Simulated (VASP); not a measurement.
# TiMoSe4 (P4/mmm) in VASP: relaxation of cell and atoms with PBE

Aim: the relaxation of cell and atoms of TiMoSe4 with PBE.

Everything below comes from runs of VASP 6.6.1. Logs are shortened: lines on timing, memory, paths and dates and some standing lists are left out, and cuts for length are marked.

## 1. The cell of the first run

The structure is tetragonal, space group P4/mmm (No. 123). The conventional cell has a = 3.263 Å, b = 3.263 Å, c = 12.296 Å, α = 90.00°, β = 90.00°, γ = 90.00°. Within 3.7 Å of Ti (site symmetry 4/mmm) lie 8 Se at 2.85 Å and 4 Ti at 3.26 Å. Within 3.8 Å of Mo (site symmetry 4/mmm) lie 8 Se at 2.85 Å and 4 Mo at 3.26 Å. Se (site symmetry 4mm) has 6 Se at 2.81 to 3.33 Å and 4 Ti at 2.85 Å within 3.7 Å. Se (site symmetry 4mm) has 6 Se at 2.81 to 3.34 Å and 4 Mo at 2.85 Å within 3.7 Å.

The cell was generated, and may not be a known phase.

## 2. Relaxation of cell and atoms, PBE, collinear spin

INCAR reads:

```
SYSTEM = TiMoSe4
PREC = Accurate
ENCUT = 550
EDIFF = 1E-7
ISMEAR = 0
SIGMA = 0.15
LREAL = .False.
LASPH = .True.
NELM = 300
ALGO = All
ISIF = 3
LWAVE = .False.
LCHARG = .False.
ISPIN = 2
MAGMOM = 1 1 0 0 0 0
LORBIT = 11
LMAXMIX = 4
GGA = PE
IBRION = 2
NSW = 36
EDIFFG = -0.08
GGA_COMPAT = .False.
NELMIN = 4
ISEARCH = 1
KPAR = 4
```

KPOINTS reads:

```
regular mesh
0
Gamma
  4 4 1
  0 0 0
```

POSCAR reads:

```
TiMoSe4
1.0
    3.2630631500      0.0000000000      0.0000000000
    0.0000000000      3.2630631500      0.0000000000
    0.0000000000      0.0000000000     12.2962379700
Ti Mo Se
1 1 4
Direct
    0.0000000000      0.0000000000      0.5000000000
    0.0000000000      0.0000000000      0.0000000000
    0.5000000000      0.5000000000      0.3645260000
    0.5000000000      0.5000000000      0.8643389900
    0.5000000000      0.5000000000      0.1356610100
    0.5000000000      0.5000000000      0.6354740000
```

Potentials or basis: VASP PAW PBE potentials, release 64 (Ti_sv, Mo_sv, Se).

Run with:

```bash
cat potpaw_PBE.64/Ti_sv/POTCAR potpaw_PBE.64/Mo_sv/POTCAR potpaw_PBE.64/Se/POTCAR > POTCAR
mpirun -np 4 vasp_std > vasp.out
```

OUTCAR:

```text
SYSTEM = TiMoSe4
   PREC = Accurate
   ENCUT = 550
   EDIFF = 1E-7
   ISMEAR = 0
   LREAL = .False.
   LASPH = .True.
   NELM = 300
   ISIF = 3
   ISPIN = 2
   LORBIT = 11
   GGA = PE
   IBRION = 2
   NSW = 36
   EDIFFG = -0.08
   NELMIN = 4

 ion  position               nearest neighbor table
   1  0.000  0.000  0.500-   3 2.85   6 2.85   3 2.85   6 2.85   3 2.85   6 2.85   3 2.85   6 2.85

   2  0.000  0.000  0.000-   4 2.85   5 2.85   4 2.85   5 2.85   4 2.85   5 2.85   4 2.85   5 2.85

   3  0.500  0.500  0.365-   1 2.85   1 2.85   1 2.85   1 2.85
   4  0.500  0.500  0.864-   2 2.85   2 2.85   2 2.85   2 2.85
   5  0.500  0.500  0.136-   2 2.85   2 2.85   2 2.85   2 2.85
   6  0.500  0.500  0.635-   1 2.85   1 2.85   1 2.85   1 2.85

  LATTYP: Found a simple tetragonal cell.
 ALAT       =     3.2630631500
 C/A-ratio  =     3.7683113703

  Lattice vectors:

 A1 = (   3.2630631500,   0.0000000000,   0.0000000000)
 A2 = (   0.0000000000,   3.2630631500,   0.0000000000)
 A3 = (   0.0000000000,   0.0000000000,  12.2962379700)

Analysis of symmetry for initial positions (statically):
=====================================================================
 Subroutine PRICEL returns:
 Original cell was already a primitive cell.

 Routine SETGRP: Setting up the symmetry group for a
 simple tetragonal supercell.

 Subroutine GETGRP returns: Found 16 space group operations
 (whereof 16 operations were pure point group operations)
 out of a pool of 16 trial point group operations.

The static configuration has the point symmetry D_4h.

Analysis of symmetry for dynamics (positions and initial velocities):
=====================================================================
 Subroutine PRICEL returns:
 Original cell was already a primitive cell.

 Routine SETGRP: Setting up the symmetry group for a
 simple tetragonal supercell.

 Subroutine GETGRP returns: Found 16 space group operations
 (whereof 16 operations were pure point group operations)
 out of a pool of 16 trial point group operations.

The dynamic configuration has the point symmetry D_4h.

Analysis of structural, dynamic, and magnetic symmetry:
=====================================================================
 Subroutine PRICEL returns:
 Original cell was already a primitive cell.

 Routine SETGRP: Setting up the symmetry group for a
 simple tetragonal supercell.

 Subroutine GETGRP returns: Found 16 space group operations
 (whereof 16 operations were pure point group operations)
 out of a pool of 16 trial point group operations.

The overall configuration has the point symmetry D_4h.

 Subroutine INISYM returns: Found 16 space group operations
 (whereof 16 operations are pure point group operations),
 and found     1 'primitive' translations

----------------------------------------------------------------------------------------

                                     Primitive cell

  volume of cell :     130.9252

  direct lattice vectors                    reciprocal lattice vectors
     3.263063150  0.000000000  0.000000000     0.306460511  0.000000000  0.000000000
     0.000000000  3.263063150  0.000000000     0.000000000  0.306460511  0.000000000
     0.000000000  0.000000000 12.296237970     0.000000000  0.000000000  0.081325687

  length of vectors
     3.263063150  3.263063150 12.296237970     0.306460511  0.306460511  0.081325687

  position of ions in fractional coordinates (direct lattice)
     0.000000000  0.000000000  0.500000000
     0.000000000  0.000000000  0.000000000
     0.500000000  0.500000000  0.364526000
     0.500000000  0.500000000  0.864338990
     0.500000000  0.500000000  0.135661010
     0.500000000  0.500000000  0.635474000

  ion indices of the primitive-cell ions
   primitive index   ion index
                 1           1
                 2           2
                 3           3
                 4           4
                 5           5
                 6           6
[... 32 lines left out ...]
  0.250000  0.250000  0.000000      4.000000
  0.500000  0.250000  0.000000      4.000000
  0.500000  0.500000  0.000000      1.000000
   k-points           NKPTS =      6   k-points in BZ     NKDIM =      6   number of bands    NBANDS=     31
   number of dos      NEDOS =    301   number of ions     NIONS =      6
   total plane-waves  NPLWV =  75264
   dimension x,y,z NGX =    28 NGY =   28 NGZ =   96
   dimension x,y,z NGXF=    56 NGYF=   56 NGZF=  192
   ions per type =               1   1   4
   NGX,Y,Z   is equivalent  to a cutoff of  14.27, 14.27, 12.98 a.u.
   NGXF,Y,Z  is equivalent  to a cutoff of  28.53, 28.53, 25.96 a.u.
 SYSTEM =  TiMoSe4
   PREC   = accura    normal or accurate (medium, high low for compatibility)
   ISTART =      0    job   : 0-new  1-cont  2-samecut
   ICHARG =      2    charge: 1-file 2-atom 10-const
   ISPIN  =      2    spin polarized calculation?
   LNONCOLLINEAR =      F non collinear calculations
   LSORBIT =      F    spin-orbit coupling
   LASPH  =      T    aspherical Exc in radial PAW
   ENCUT  =  550.0 eV  40.42 Ry    6.36 a.u.   6.24  6.24 23.51*2*pi/ulx,y,z
   NELM   =    300;   NELMIN=  4; NELMDL= -5     # of ELM steps
   EDIFF  = 0.1E-06   stopping-criterion for ELM
   LREAL  =      F    real-space projection
   EDIFFG = -.8E-01   stopping-criterion for IOM
   NSW    =     36    number of steps for IOM
   IBRION =      2    ionic relax: 0-MD 1-quasi-New 2-CG
   NFREE  =      1    steps in history (QN), initial steepest desc. (CG)
   ISIF   =      3    stress and relaxation
   ISYM   =      2    0-nonsym 1-usesym 2-fastsym
   POTIM  = 0.5000    time-step for ionic-motion
   TEBEG  =    0.0;   TEEND  =   0.0 temperature during run
   PSTRESS=    0.0 pullay stress
   NELECT =      50.0000    total number of electrons
   NUPDOWN=      -1.0000    fix difference up-down
   EMIN   =  10.00;   EMAX   =-10.00  energy-range for DOS
   EFERMI =   0.00;   METHOD = LEGACY
   ISMEAR =     0;   SIGMA  =   0.15  broadening in eV -4-tet -1-fermi 0-gaus
   EFERMI_NEDOS =   21; number of points for ismear=-14 and -15
   IALGO  =     58    algorithm
   IMIX   =      4    mixing-type and parameters
     AMIX     =   0.40;   BMIX     =  1.00
     AMIX_MAG =   1.60;   BMIX_MAG =  1.00
  volume/ion in A,a.u.               =      21.82       147.25
  Fermi-wavevector in a.u.,A,eV,Ry     =   1.187747  2.244515 19.194307  1.410742
  Thomas-Fermi vector in A             =   2.323891
   LORBIT       =     11    0 simple, 1 ext, 2 COOP (PROOUT), +10 PAW based schemes
   GGA     = PE    functional components
   LHFCALC =     F    Hartree Fock is set to
   AEXX    =    0.0000 exact exchange contribution
   IVDW    =     0    specifies the selected vdW correction
   LEPSILON=     F    determine dielectric tensor
   LRPA    =     F    only Hartree local field effects (RPA)
 conjugate gradient relaxation of ions
 spin polarized calculation
 Gauss-broadening in eV      SIGMA  =   0.15
  energy-cutoff  :      550.00
  volume of cell :      130.93
 maximum number of plane-waves:      3852
 NGX is ok and might be reduce to    28

--------------------------------------- Ionic step        1  -------------------------------------------

 number of electron      50.0000001 magnetization       0.2928274

 Free energy of the ion-electron system (eV)
  ---------------------------------------------------
  ext. energy  EPLUGINS =         0.00000000
  ---------------------------------------------------
  free energy    TOTEN  =       -34.89702070 eV

  energy without entropy =      -34.85888664  energy(sigma->0) =      -34.87795367

------------------------ aborting loop because EDIFF is reached ----------------------------------------

  FORCE on cell =-STRESS in cart. coord.  units (eV):
  Direction    XX          YY          ZZ          XY          YZ          ZX
  --------------------------------------------------------------------------------------
  -------------------------------------------------------------------------------------
  Total       -6.3993960     -6.3993960     -7.2486161      0.0000000      0.0000000     -0.0000000
  in kB      -78.3116460    -78.3116460    -88.7038483      0.0000000      0.0000000     -0.0000000
  external PRESSURE =     -81.7757134 kB  Pullay stress =       0.0000000 kB
[... 101 lines left out ...]
  FREE ENERGIE OF THE ION-ELECTRON SYSTEM (eV)
  ---------------------------------------------------
  free  energy   TOTEN  =       -35.7257577058 eV

  energy  without entropy=      -35.6707664474  energy(sigma->0) =      -35.69826208

 E-fermi :   5.8353     XC(G=0): -10.1682

 val. band max:        5.7653089442   @ k =   0.0000   0.0000   0.0000
 cond. band min:       5.9516252742   @ k =   0.2500   0.2500   0.0000
 fundamental gap:      0.1863163300
 Fermi energy:         5.8353241376

 spin component 1

 k-point     1 :       0.0000    0.0000    0.0000
  band No.  band energies     occupation
      1     -55.5719      1.00000
      2     -51.2946      1.00000
      3     -29.6070      1.00000
      4     -29.6070      1.00000
      5     -29.5415      1.00000
      6     -27.6906      1.00000
[... 400 lines left out ...]
     30       8.5664      0.00000
     31       8.6749      0.00000

[... ionic steps 4 to 24 ...]

--------------------------------------- Ionic step       25  -------------------------------------------

 number of electron      49.9999998 magnetization       0.0000667

------------------------ aborting loop because EDIFF is reached ----------------------------------------
[... 75 lines left out ...]
--------------------------------------- Ionic step       27  -------------------------------------------

 number of electron      49.9999997 magnetization       0.0001446

 Free energy of the ion-electron system (eV)
  ---------------------------------------------------
  ext. energy  EPLUGINS =         0.00000000
  ---------------------------------------------------
  free energy    TOTEN  =       -36.15339259 eV

  energy without entropy =      -36.10177235  energy(sigma->0) =      -36.12758247

 E-fermi :   4.8776     XC(G=0):  -9.6612

 val. band max:        4.8649156454   @ k =   0.5000   0.0000   0.0000
 cond. band min:       5.0916601762   @ k =   0.2500   0.2500   0.0000
 fundamental gap:      0.2267445308
 Fermi energy:         4.8776063193

 spin component 1

 k-point     1 :       0.0000    0.0000    0.0000
  band No.  band energies     occupation
      1     -56.5213      1.00000
      2     -52.2142      1.00000
      3     -30.5295      1.00000
      4     -30.5295      1.00000
      5     -30.5012      1.00000
      6     -28.6202      1.00000
[... 433 lines left out ...]
  FREE ENERGIE OF THE ION-ELECTRON SYSTEM (eV)
  ---------------------------------------------------
  free  energy   TOTEN  =       -36.1533925916 eV

  energy  without entropy=      -36.1017708046  energy(sigma->0) =      -36.12758170

 reached required accuracy - stopping structural energy minimisation

 total charge

# of ion       s       p       d       tot
------------------------------------------
    1        2.151   6.111   1.925  10.187
    2        2.247   6.145   3.896  12.288
    3        1.491   2.294   0.041   3.826
    4        1.494   2.251   0.062   3.807
    5        1.494   2.251   0.062   3.807
    6        1.491   2.294   0.041   3.826
--------------------------------------------------
tot         10.369  21.346   6.027  37.741

 magnetization (x)

# of ion       s       p       d       tot
------------------------------------------
    1        0.000   0.000   0.000   0.000
    2       -0.000  -0.000  -0.000  -0.000
    3        0.000  -0.000   0.000  -0.000
    4        0.000   0.000  -0.000   0.000
    5        0.000   0.000  -0.000   0.000
    6        0.000  -0.000   0.000  -0.000
--------------------------------------------------
tot          0.000   0.000   0.000   0.000
```

Wall time 2.1 h (4 MPI ranks of AMD EPYC, shared host); peak memory 0.36 GiB.

Results:

```yaml
Free_energy: -36.1534 eV
Relaxed_volume: 22.83 Å³/atom
Relaxed_cell: a = 3.111 Å, b = 3.111 Å, c = 14.152 Å, α = 90.00°, β = 90.00°, γ = 90.00°
Space_group_after_relaxing_to_0.1_Å: P4/mmm (No. 123)
Energy_gained_by_relaxing: 209.4 meV/atom
Ionic_steps: 27
Pressure_after_relaxing: 0.0 GPa
Largest_force_after_relaxing: 0.047 eV/Å
Band_gap_on_the_k_mesh: zero (filled and empty bands overlap)
Net_moment: 0.00 μB per cell
Valence_electrons_inside_the_program's_atomic_spheres: Ti 10.19; Mo 12.29; Se 3.83, 3.81 (each value once)
```

Forces in eV/Å, atoms in the order of the input:
```
Ti   0.000  0.000  0.000
Mo   0.000  0.000  0.000
Se   0.000  0.000  0.006
Se   0.000  0.000  0.047
Se   0.000  0.000 -0.047
Se   0.000  0.000 -0.006
```

Step by step:
| step | energy change (eV) | largest force (eV/Å) | pressure (GPa) | volume (Å³) |
| --- | --- | --- | --- | --- |
| 1 | 0.0000 | 2.5646 | -8.18 | 130.93 |
| 2 | -0.6516 | 0.2789 | 11.18 | 110.93 |
| 3 | -0.8287 | 1.0489 | 3.45 | 116.64 |
| 4 | -1.0277 | 0.2675 | 1.01 | 120.87 |
| 5 | -1.0319 | 0.1697 | 0.69 | 121.59 |
| 6 | -1.0476 | 0.1772 | -0.31 | 123.14 |
| 7 | -1.0535 | 0.3803 | -1.39 | 124.90 |
| 8 | -1.0584 | 0.4208 | -1.42 | 125.10 |
| 9 | -1.0714 | 0.5462 | -1.51 | 125.67 |
| 10 | -1.0823 | 0.8071 | -1.76 | 126.79 |
| 11 | -1.1033 | 0.7252 | -0.98 | 126.22 |
| 12 | -1.1327 | 0.4821 | 1.45 | 124.51 |
| 13 | -1.1486 | 0.3951 | 1.31 | 125.14 |
| 14 | -1.1792 | 0.1312 | 1.00 | 127.04 |
| 15 | -1.1880 | 0.4441 | 0.83 | 130.82 |
| 16 | -1.2134 | 0.1560 | -0.66 | 134.00 |
| 17 | -1.2183 | 0.2530 | -1.61 | 136.26 |
| 18 | -1.2317 | 0.3020 | -1.49 | 136.92 |
| 19 | -1.2361 | 0.3433 | -1.41 | 137.45 |
| 20 | -1.2477 | 0.2272 | -0.39 | 136.24 |
| 21 | -1.2497 | 0.1622 | 0.22 | 135.54 |
| 22 | -1.2497 | 0.1588 | 0.25 | 135.50 |
| 23 | -1.2509 | 0.1385 | 0.23 | 135.65 |
| 24 | -1.2536 | 0.0820 | 0.17 | 136.08 |
| 25 | -1.2543 | 0.0446 | 0.05 | 136.94 |
| 26 | -1.2548 | 0.0100 | 0.10 | 136.59 |
| 27 | -1.2564 | 0.0474 | 0.02 | 136.96 |

Final structure:
```xyz
6
Lattice="3.1110 0.0000 0.0000 0.0000 3.1110 0.0000 0.0000 0.0000 14.1518" Properties=species:S:1:pos:R:3 pbc="T T T"
Ti    0.0000    3.1110    7.0759
Mo    0.0000    3.1110    0.0000
Se    1.5555    1.5555    5.4882
Se    1.5555    1.5555   12.5999
Se    1.5555    1.5555    1.5519
Se    1.5555    1.5555    8.6636
```

Caveat: the k points lie up to 0.50 Å⁻¹ apart in the final cell, too coarse for converged energies and pressures of a metal; a cell axis changed by over 15 % at a fixed basis, so the end point is rough; this functional lacks dispersion, which binds layers or chains, so the pressure and a relaxed spacing across them are unreliable; the relaxation stopped at a loose force limit of 0.08 eV/Å, so its end isn't a converged minimum.

The gap in the log of VASP goes by the Fermi energy; the results here count the filled bands.